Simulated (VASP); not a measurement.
Here is a VASP 6.6.1 calculation.

INCAR

```
SYSTEM = Mg3BiSb
ALGO     = Normal         ! electronic algorithm
EDIFF    = 1E-7           ! SCF threshold, eV
EDIFFG   = -0.005         ! ionic threshold
ENCUT    = 600            ! plane-wave cutoff, eV
GGA      = PS             ! functional
IBRION   = 2              ! ionic algorithm
ISIF     = 3              ! what is computed and relaxed
ISMEAR   = 0              ! smearing method
KPAR     = 4            
LASPH    = .True.         ! aspherical terms in the spheres
LCHARG   = .False.        ! write CHGCAR
LREAL    = Auto         
LWAVE    = .False.        ! write WAVECAR
NELM     = 80             ! most SCF steps
NSW      = 100            ! ionic steps
PREC     = Accurate       ! precision mode
SIGMA    = 0.01           ! smearing width, eV
```

KPOINTS

```
k-points
0
Gamma
  6 6 6
  0 0 0
```

POSCAR

```
Mg3BiSb
1.0
    0.0000000000      0.0029780134      7.2543214895
    6.8920307323      3.9949397920      0.0016313003
   -6.8920307323      3.9949397920      0.0016313003
Mg Bi Sb
9 3 3
Direct
    0.6320425199      0.3338347610      0.3374055254
    0.6320425199      0.6707388587      0.0005014276
    0.6318491330     -0.0034925795      0.6631740872
    0.3716965258      0.3292422065      0.9959088731
    0.3706317862      0.6700493837      0.6667551748
    0.3706317862      0.0000885082      0.3367160504
   -0.0015430031     -0.0105262333     -0.0101663083
   -0.0015430031      0.3231670251      0.6561404334
   -0.0013803152      0.6868359129      0.3535025796
    0.2170054251      0.3339180891      0.3318671873
    0.2170054251      0.6652005206      0.0005847558
    0.7850863126      0.3339448728      1.0006115395
    0.2277171489      0.0012106460      0.6678773126
    0.7743788693      0.6658219209      0.6666327740
    0.7743788693     -0.0000338926      0.3324885876
```

Potentials or basis: VASP PAW PBE potentials, release 64 (Mg, Bi_d, Sb).

Run with:

```bash
$ cat potpaw_PBE.64/Mg/POTCAR potpaw_PBE.64/Bi_d/POTCAR potpaw_PBE.64/Sb/POTCAR > POTCAR
$ mpirun -np 4 vasp_std > vasp.out
```

(1) Estimate the relaxed volume.

(2) Estimate the relaxed cell.

(3) What does it give for the band gap on the k mesh?

(4) What does it give for the space group after relaxing (to 0.1 Å)?

Answers

(1) 26.66 Å³/atom.

(2) a = 7.270 Å, b = 7.967 Å, c = 7.967 Å, α = 119.93°, β = 89.98°, γ = 89.98°.

(3) 0.06 eV (least direct gap 0.20 eV).

(4) Cm (No. 8).

Caveat: the PAW data sets were made with another functional, which shifts forces and pressure a little; spin-orbit coupling is left out, which moves the levels of the heavy elements.

Cost: the PBEsol cell relaxation behind this (15 atoms in its input) took 45 min of wall time on 4 MPI ranks of Intel Xeon 6975P-C (Granite Rapids). The host was shared, so the time is rough.
